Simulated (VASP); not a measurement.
Set up this calculation in VASP 6.6.1, as the native input.

| Item | Value |
| --- | --- |
| Task | electric field gradients |
| Functional | LDA |
| Potentials or basis | VASP PAW LDA potentials, release 64 (B, As) |
| Cutoff | 420 eV |
| k mesh | 15 × 15 × 15 |
| Occupations | fermi-dirac, width 0.03 eV |
| Spin | no spin polarisation |
| Dipole correction | no |
| Further INCAR settings | ALGO = Normal; EDIFF = 1e-08; NBANDS = 11 |

The structure of BAs lies in POSCAR:

```
BAs
1.0
    0.0716550000      2.4243275000      2.4243275000
    2.4243275000      0.0716550000      2.4243275000
    2.4243275000      2.4243275000      0.0716550000
B As
1 1
Direct
    0.0000000000      0.0000000000      0.0000000000
    0.7500000000      0.7500000000      0.7500000000
```

This cell differs from its parent crystal: equal xy, yz and zx shear strains of +3 %.

One way to write it, as run:

INCAR

```
SYSTEM = BAs
  PREC = Accurate
  ENCUT = 420
  EDIFF = 1E-8
  ISMEAR = -1
  SIGMA = 0.03
  LREAL = .FALSE.
  LASPH = .TRUE.
  NELM = 120
  ALGO = Normal
  ISIF = 2
  LWAVE = .FALSE.
  LCHARG = .FALSE.
  GGA = CA
  LEFG = .TRUE.
  NBANDS = 11
  GGA_COMPAT = .FALSE.
```

KPOINTS

```
Automatic mesh
0
G
  15 15 15
  0 0 0
```

Potentials or basis: VASP PAW LDA potentials, release 64 (B, As).

Command:

```sh
$ cat potpaw_LDA.64/B/POTCAR potpaw_LDA.64/As/POTCAR > POTCAR
$ mpirun -np 1 vasp_std > vasp.out
```

Results of the run:

```
Pressure               : -2.6 GPa
Largest force          : 0.277 eV/Å
Band gap on the k mesh : 1.03 eV, indirect (least direct gap 2.44 eV)
```

Caveat: the cell differs from its parent crystal (equal xy, yz and zx shear strains of +3 %); without QUAD_EFG the Cq values of the log hold for a quadrupole moment of 1 mb, not for the nuclei.

Wall time 43 s on 1 thread of Intel(R) Xeon(R) Platinum 8375C CPU @ 2.90GHz (Ice Lake), with other jobs on the host, peak memory 0.19 GiB.
